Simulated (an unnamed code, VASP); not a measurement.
**One calculation of Al3InAs4, two programs**

INCAR

```
PREC     = Accurate       # precision mode
ENCUT    = 520            # plane-wave cutoff, eV
EDIFF    = 1E-6           # SCF threshold, eV
ISMEAR   = 0              # smearing method
SIGMA    = 0.1            # smearing width, eV
LREAL    = F              # projectors in reciprocal space
LASPH    = T              # aspherical terms in the spheres
NELM     = 80             # most SCF steps
ALGO     = Normal         # electronic algorithm
ISIF     = 2              # what is computed and relaxed
LWAVE    = F              # write WAVECAR
LCHARG   = F              # write CHGCAR
GGA      = PE             # functional
NBANDS   = 31             # bands
```

The input KPOINTS:

```
Automatic mesh
0
Gamma
  4 4 4
```

Contents of POSCAR:

```
Al3InAs4
1.0
    3.9005255000      0.0000000000      0.0000000000
    0.0000000000      3.9005255000      5.5161760600
    0.0000000000     -3.9005255000      5.5161760600
Al In As
3 1 4
Direct
    0.0000000000      0.0000000000      0.0000000000
    0.5000000000      0.5000000000      0.0000000000
    0.5000000000      0.0000000000      0.5000000000
    0.0000000000      0.5000000000      0.5000000000
    0.0000000000      0.8750000000      0.3750000000
    0.5000000000      0.3750000000      0.3750000000
    0.0000000000      0.3750000000      0.8750000000
    0.5000000000      0.8750000000      0.8750000000
```

Input for the unnamed code:

```yaml
crystal:
  lattice:
    - [3.9005255, 0.0, 0.0]
    - [0.0, 3.9005255, 5.51617606]
    - [0.0, -3.9005255, 5.51617606]
  atoms:
    - { symbol: Al, position: [0.0, 0.0, 0.0] }
    - { symbol: Al, position: [0.5, 0.5, 0.0] }
    - { symbol: Al, position: [0.5, 0.0, 0.5] }
    - { symbol: In, position: [0.0, 0.5, 0.5] }
    - { symbol: As, position: [0.0, 0.875, 0.375] }
    - { symbol: As, position: [0.5, 0.375, 0.375] }
    - { symbol: As, position: [0.0, 0.375, 0.875] }
    - { symbol: As, position: [0.5, 0.875, 0.875] }
basis:
  ecutwfc: 420
kpoints:
  mp_grid: { grid: [4, 4, 4] }
hamiltonian:
  xc: pbe
scf:
  occupations: { method: gaussian, width: 0.1 }
  lower_state_search: "off"
output:
  forces: true
  stress: true
  eigenvalues: true
```

Alike in both runs: task single point; functional PBE; k mesh 4 × 4 × 4; occupations gaussian, width 0.1 eV; no spin polarisation.

|  | VASP | unnamed code |
| --- | --- | --- |
| version | VASP 6.6.1 | unnamed code |
| potentials or method | VASP PAW PBE potentials, release 64 (Al, In_d, As) | scalar-relativistic, plane waves, PAW |
| plane-wave cutoff (eV) | 520 | 420 |
| valence electrons in the cell | 42 | 82 |

```csv
,VASP,unnamed code,unnamed code less VASP
gap on the k mesh at the Fermi level (eV),1.13,1.14,+0.013
least direct gap on the mesh (eV),1.16,1.18,+0.013
pressure (GPa),16.8,16.5,-0.26
"traceless stress, the component that is largest in VASP (GPa)",0.62,0.61,-0.003
rms of the force components (eV/Å),0.795,0.796,+0.0009
```

Atom by atom the forces differ by 0.001 eV/Å (rms over components). The functional is the same, so the differences come from potentials, cutoffs and numerics. VASP's potentials hold 42 valence electrons a cell and the unnamed code's 82, so a difference there can come from the potentials and not from the codes.

How long it took:

|  | unnamed code | VASP |
| --- | --- | --- |
| wall time | 28 s | not given |
| run on | 1 thread | 1 core |
| processor | Intel Xeon at 2.5 GHz (Skylake/Cascade Lake) | Intel Xeon 6975P-C (Granite Rapids) |
| launch command | `dft run input.yaml --threads 1 --pin off --max-ram 2560MiB --backend cpu --events-out ev --progress --plain --runs-dir out` | `mpirun -np 1 vasp_std > vasp.out` |

Each run was timed once on a shared host, so it is rough. A run may also have computed things that aren't shown. The unnamed code was a development build.
